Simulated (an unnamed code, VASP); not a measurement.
# Two plane-wave programs on Zr2Al3N

File INCAR:

```
ALGO = Normal
EDIFF = 1E-6
ENCUT = 600
GGA = PE
GGA_COMPAT = F
ISIF = 2
ISMEAR = 0
LASPH = T
LCHARG = F
LREAL = F
LWAVE = F
NBANDS = 28
NELM = 120
PREC = Accurate
SIGMA = 0.1
```

Contents of KPOINTS:

```
k-points
0
Gamma
  8 8 14
```

The input POSCAR:

```
Zr2Al3N
1.0
    2.6381517963     -6.9519204169      0.0000000000
    2.6381517963      6.9519204169      0.0000000000
    0.0000000000      0.0000000000      2.8234440881
Zr Al N
2 3 1
Direct
    0.7020449334      0.2979550666      0.5000000000
    0.2979550666      0.7020449334      0.5000000000
    0.5000000000      0.5000000000      0.0000000000
    0.9044650734      0.0955349266      0.5000000000
    0.0955349266      0.9044650734      0.5000000000
    0.0000000000      0.0000000000      0.0000000000
```

Input for the unnamed code:

```yaml
crystal:
  lattice:
    - [2.6381517963, -6.9519204169, 0.0]
    - [2.6381517963, 6.9519204169, 0.0]
    - [0.0, 0.0, 2.8234440881]
  atoms:
    - { symbol: Zr, position: [0.7020449334, 0.2979550666, 0.5] }
    - { symbol: Zr, position: [0.2979550666, 0.7020449334, 0.5] }
    - { symbol: Al, position: [0.5, 0.5, 0.0] }
    - { symbol: Al, position: [0.9044650734, 0.0955349266, 0.5] }
    - { symbol: Al, position: [0.0955349266, 0.9044650734, 0.5] }
    - { symbol: "N", position: [0.0, 0.0, 0.0] }
basis:
  ecutwfc: 420
kpoints:
  mp_grid: { grid: [8, 8, 14] }
hamiltonian:
  xc: pbe
scf:
  occupations: { method: gaussian, width: 0.1 }
  algorithm: direct_min
output:
  forces: true
  eigenvalues: true
  stress: true
```

Alike in both runs: task single point; functional PBE; k mesh 8 × 8 × 14; occupations gaussian, width 0.1 eV; no spin polarisation.

|  | VASP | unnamed code |
| --- | --- | --- |
| version | VASP 6.6.1 | unnamed code |
| potentials or method | VASP PAW PBE potentials, release 64 (Zr_sv, Al, N) | scalar-relativistic, plane waves, PAW |
| plane-wave cutoff (eV) | 600 | 420 |
| valence electrons in the cell | 38 | 38 |

```tsv
	VASP	unnamed code	unnamed code less VASP
gap on the k mesh at the Fermi level (eV)	none	none	-
pressure (GPa)	-0.1	0.0	+0.06
traceless stress, the component that is largest in VASP (GPa)	-0.06	0.00	+0.052
rms of the force components (eV/Å)	0.008	0.001	-0.0071
```

Atom by atom the forces differ by 0.007 eV/Å (rms over components). A gap of «none» marks a metal or a gap that the smearing closes.

Time and hardware:

- unnamed code: 108 s of wall time on 1 thread of an Arm Neoverse V2, started by `dft run input.yaml --threads 1 --pin off --max-ram 2560MiB --backend cpu --events-out ev --progress --plain --runs-dir out`.

Each run was timed once on a shared host, so it is rough. A run may also have computed things that aren't shown. The unnamed code was a development build. These times show the scale of the cost.
